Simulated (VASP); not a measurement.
# Te (P6/mmm) in VASP: relaxation of cell and atoms with r2SCAN

Aim: the relaxation of cell and atoms of Te with r2SCAN.

All numbers are computed with VASP 6.6.1; they aren't measurements. Logs are shortened: lines on timing, memory, paths and dates and some standing lists are left out, and cuts for length are marked.

## 1. The cell of the first run

The structure is hexagonal, space group P6/mmm (No. 191). Conventional cell: a = 5.462 Å, b = 5.462 Å, c = 3.348 Å, α = 90.00°, β = 90.00°, γ = 120.00°. Te (site symmetry 6/mmm) has 14 Te at 3.35 to 3.57 Å within 4.4 Å. Te (site symmetry -6m2) has 11 Te at 3.15 to 3.57 Å within 4.1 Å.

This isn't the form of Te at room conditions, which is trigonal, of chains.

## 2. Relaxation of cell and atoms, r2SCAN

Contents of POSCAR:

```
Te
1.0
    5.4620799878      0.0000000000      0.0000000000
   -2.7310399939      4.7303000269      0.0000000000
    0.0000000000      0.0000000000      3.3482550325
Te
3
Direct
    0.0000000000      0.0000000000      0.0000000000
    0.3333333333      0.6666666667      0.5000000000
    0.6666666667      0.3333333333      0.5000000000
```

Contents of INCAR.step1:

```
PREC = Accurate
ENCUT = 600
ISMEAR = -1
SIGMA = 0.1
LREAL = False
LASPH = True
NELM = 100
GGA = PE
ALGO = Normal
EDIFF = 1E-4
LWAVE = True
LCHARG = False
```

Contents of INCAR.step2:

```
PREC = Accurate
ENCUT = 600
EDIFF = 1E-7
ISMEAR = -1
SIGMA = 0.1
LREAL = False
LASPH = True
NELM = 100
ALGO = Normal
ISIF = 3
LWAVE = False
LCHARG = False
METAGGA = R2SCAN
LMIXTAU = True
IBRION = 2
NSW = 80
EDIFFG = -0.01
ISTART = 1
```

Contents of KPOINTS:

```
Automatic mesh
0
Gamma
  7 7 9
```

Potentials or basis: VASP PAW PBE potentials, release 64 (Te).

Run with:

```bash
$ cat potpaw_PBE.64/Te/POTCAR > POTCAR
$ cp INCAR.step1 INCAR
$ mpirun -np 1 vasp_std > vasp.out
$ cp INCAR.step2 INCAR
$ mpirun -np 1 vasp_std > vasp.out
```

OUTCAR:

```text
PREC = Accurate
   ENCUT = 600
   EDIFF = 1E-7
   ISMEAR = -1
   LREAL = False
   LASPH = True
   NELM = 100
   ISIF = 3
   METAGGA = R2SCAN
   IBRION = 2
   NSW = 80
   EDIFFG = -0.01
   ISTART = 1

 ion  position               nearest neighbor table
   1  0.000  0.000  0.000-   2 3.57   3 3.57   2 3.57   3 3.57   2 3.57   2 3.57   3 3.57   3 3.57
                             3 3.57   3 3.57   2 3.57   2 3.57
   2  0.333  0.667  0.500-   3 3.15   3 3.15   3 3.15   1 3.57   1 3.57   1 3.57   1 3.57   1 3.57
                             1 3.57
   3  0.667  0.333  0.500-   2 3.15   2 3.15   2 3.15   1 3.57   1 3.57   1 3.57   1 3.57   1 3.57
                             1 3.57

  LATTYP: Found a hexagonal cell.
 ALAT       =     5.4620799878
 C/A-ratio  =     0.6130000000

  Lattice vectors:

 A1 = (   5.4620799878,   0.0000000000,   0.0000000000)
 A2 = (  -2.7310399939,   4.7303000269,   0.0000000000)
 A3 = (   0.0000000000,   0.0000000000,   3.3482550325)

Analysis of symmetry for initial positions (statically):
=====================================================================
 Subroutine PRICEL returns:
 Original cell was already a primitive cell.

 Routine SETGRP: Setting up the symmetry group for a
 hexagonal supercell.

 Subroutine GETGRP returns: Found 24 space group operations
 (whereof 24 operations were pure point group operations)
 out of a pool of 24 trial point group operations.

The static configuration has the point symmetry D_6h.

Analysis of symmetry for dynamics (positions and initial velocities):
=====================================================================
 Subroutine PRICEL returns:
 Original cell was already a primitive cell.

 Routine SETGRP: Setting up the symmetry group for a
 hexagonal supercell.

 Subroutine GETGRP returns: Found 24 space group operations
 (whereof 24 operations were pure point group operations)
 out of a pool of 24 trial point group operations.

The dynamic configuration has the point symmetry D_6h.

 Subroutine INISYM returns: Found 24 space group operations
 (whereof 24 operations are pure point group operations),
 and found     1 'primitive' translations

----------------------------------------------------------------------------------------

                                     Primitive cell

  volume of cell :      86.5098

  direct lattice vectors                    reciprocal lattice vectors
     5.462079988  0.000000000  0.000000000     0.183080439  0.105701541  0.000000000
    -2.731039994  4.730300027  0.000000000     0.000000000  0.211403081  0.000000000
     0.000000000  0.000000000  3.348255033     0.000000000  0.000000000  0.298663032
[... 105 lines left out ...]
     AMIX     =   0.40;   BMIX     =  1.00
     AMIX_MAG =   1.60;   BMIX_MAG =  1.00
  volume/ion in A,a.u.               =      28.84       194.60
  Fermi-wavevector in a.u.,A,eV,Ry     =   0.970087  1.833198 12.804012  0.941068
  Thomas-Fermi vector in A             =   2.100193
   LORBIT       =      0    0 simple, 1 ext, 2 COOP (PROOUT), +10 PAW based schemes
   METAGGA = R2SCAN    functional components
   LHFCALC =     F    Hartree Fock is set to
   AEXX    =    0.0000 exact exchange contribution
   IVDW    =     0    specifies the selected vdW correction
   LEPSILON=     F    determine dielectric tensor
   LRPA    =     F    only Hartree local field effects (RPA)
 conjugate gradient relaxation of ions
 non-spin polarized calculation
  energy-cutoff  :      600.00
  volume of cell :       86.51
 maximum number of plane-waves:      2903
 NGX is ok and might be reduce to    48

--------------------------------------- Ionic step        1  -------------------------------------------

 number of electron      17.9999999 magnetization

 Free energy of the ion-electron system (eV)
  ---------------------------------------------------
  ext. energy  EPLUGINS =         0.00000000
  ---------------------------------------------------
  free energy    TOTEN  =       -74.95241023 eV

  energy without entropy =      -74.88311427  energy(sigma->0) =      -74.91776225

------------------------ aborting loop because EDIFF is reached ----------------------------------------

  FORCE on cell =-STRESS in cart. coord.  units (eV):
  Direction    XX          YY          ZZ          XY          YZ          ZX
  --------------------------------------------------------------------------------------
  -------------------------------------------------------------------------------------
  Total        0.3274519      0.3274519     -0.0309489      0.0000000      0.0000000      0.0000000
  in kB        6.0644688      6.0644688     -0.5731795      0.0000000      0.0000000      0.0000000
  external PRESSURE =       3.8519194 kB  Pullay stress =       0.0000000 kB
[... 246 lines left out ...]
--------------------------------------- Ionic step        8  -------------------------------------------

 number of electron      18.0000000 magnetization

 Free energy of the ion-electron system (eV)
  ---------------------------------------------------
  ext. energy  EPLUGINS =         0.00000000
  ---------------------------------------------------
  free energy    TOTEN  =       -74.96580481 eV

  energy without entropy =      -74.87293951  energy(sigma->0) =      -74.91937216

 E-fermi :   7.3873     XC(G=0): -10.3982

 val. band max:        7.3871296749   @ k =   0.2857  -0.0000   0.0000
 cond. band min:       7.4046007943   @ k =   0.0000   0.0000   0.2222
 fundamental gap:      0.0174711193
 Fermi energy:         7.3872954303

 k-point     1 :       0.0000    0.0000    0.0000
  band No.  band energies     occupation
      1      -6.9525      2.00000
      2      -3.6808      2.00000
      3      -3.6114      2.00000
      4       2.6583      2.00000
      5       2.6583      2.00000
      6       3.1471      2.00000
      7       3.1471      2.00000
      8       8.3379      0.00015
      9       9.9372      0.00000
     10       9.9372      0.00000
     11      10.9886      0.00000
     12      11.2284      0.00000
     13      13.4627      0.00000
[... 354 lines left out ...]
  band No.  band energies     occupation
      1      -5.0282      2.00000
      2      -4.4658      2.00000
      3      -4.1324      2.00000
      4       3.0180      2.00000
      5       3.6796      2.00000
      6       4.7464      2.00000
      7       5.5704      2.00000
      8       5.9823      2.00000
      9       6.7269      1.99729
     10       8.1708      0.00079
     11       8.2302      0.00044
     12       8.8062      0.00000
     13      14.3080      0.00000

 [... further k-points ...]
[... 5 lines left out ...]
  --------------------------------------------------------------------------------------
  -------------------------------------------------------------------------------------
  Total       -0.0016583     -0.0016583      0.0069518     -0.0000000     -0.0000000      0.0000000
  in kB       -0.0302636     -0.0302636      0.1268727     -0.0000000     -0.0000000      0.0000000
  external PRESSURE =       0.0221151 kB  Pullay stress =       0.0000000 kB
[... 18 lines left out ...]
  FREE ENERGIE OF THE ION-ELECTRON SYSTEM (eV)
  ---------------------------------------------------
  free  energy   TOTEN  =       -74.9658048081 eV

  energy  without entropy=      -74.8729395112  energy(sigma->0) =      -74.91937216

 reached required accuracy - stopping structural energy minimisation
```

OSZICAR.step1:

```text
N       E                     dE             d eps       ncg     rms          rms(c)
DAV:   1     0.777213384904E+02    0.77721E+02   -0.72543E+03  1040   0.125E+03
DAV:   2    -0.363365233332E+01   -0.81355E+02   -0.78604E+02  1406   0.164E+02
DAV:   3    -0.839482748921E+01   -0.47612E+01   -0.46563E+01  1190   0.432E+01
DAV:   4    -0.846621619279E+01   -0.71389E-01   -0.70622E-01  1216   0.637E+00
DAV:   5    -0.846750363045E+01   -0.12874E-02   -0.12873E-02  1295   0.920E-01    0.115E+01
DAV:   6    -0.844132510134E+01    0.26179E-01   -0.79369E-02  1105   0.162E+00    0.713E+00
DAV:   7    -0.844153941352E+01   -0.21431E-03   -0.37377E-02  1140   0.128E+00    0.118E+00
DAV:   8    -0.844138808328E+01    0.15133E-03   -0.29008E-03  1190   0.393E-01    0.335E-01
DAV:   9    -0.844128204745E+01    0.10604E-03   -0.51001E-04  1170   0.137E-01    0.147E-01
DAV:  10    -0.844124999358E+01    0.32054E-04   -0.12696E-04   630   0.656E-02
   1 F= -.84412500E+01 E0= -.84049870E+01  d E =-.725259E-01
```

It took 33 min on 1 thread of AMD EPYC (Zen 3), shared host; peak memory 0.25 GiB.

What came out:

* Free energy: -74.9658 eV
* Relaxed volume: 29.26 Å³/atom
* Relaxed cell: a = 5.625 Å, b = 5.625 Å, c = 3.203 Å, α = 90.00°, β = 90.00°, γ = 120.00°
* Space group after relaxing (to 0.1 Å): P6/mmm (No. 191)
* Energy gained by relaxing: 4.5 meV/atom
* Ionic steps: 8
* Pressure after relaxing: 0.0 GPa
* Band gap on the k mesh: zero (bands 9 and 10 overlap by 4.65 eV)

The path:
```
step  energy change (eV)  largest force (eV/Å)  pressure (GPa)  volume (Å³)
   1              0.0000                0.0000            0.39        86.51
   2             -0.0021                0.0000           -0.16        87.38
   3             -0.0022                0.0000           -0.33        87.66
   4             -0.0041                0.0000           -0.39        87.76
   5             -0.0098                0.0000           -0.51        88.06
   6             -0.0120                0.0000           -0.52        88.59
   7             -0.0125                0.0000            0.42        87.17
   8             -0.0134                0.0000            0.00        87.79
```

Final structure:
```
CELL_PARAMETERS angstrom
5.62527 0.00000 0.00000
-2.81264 4.87163 0.00000
0.00000 0.00000 3.20349
ATOMIC_POSITIONS crystal
Te 0.00000 0.00000 0.00000
Te 0.33333 0.66667 0.50000
Te 0.66667 0.33333 0.50000
```

Caveat: the PAW data sets were made with another functional, which shifts forces and pressure a little; spin-orbit coupling is left out, which moves the levels of the heavy elements.
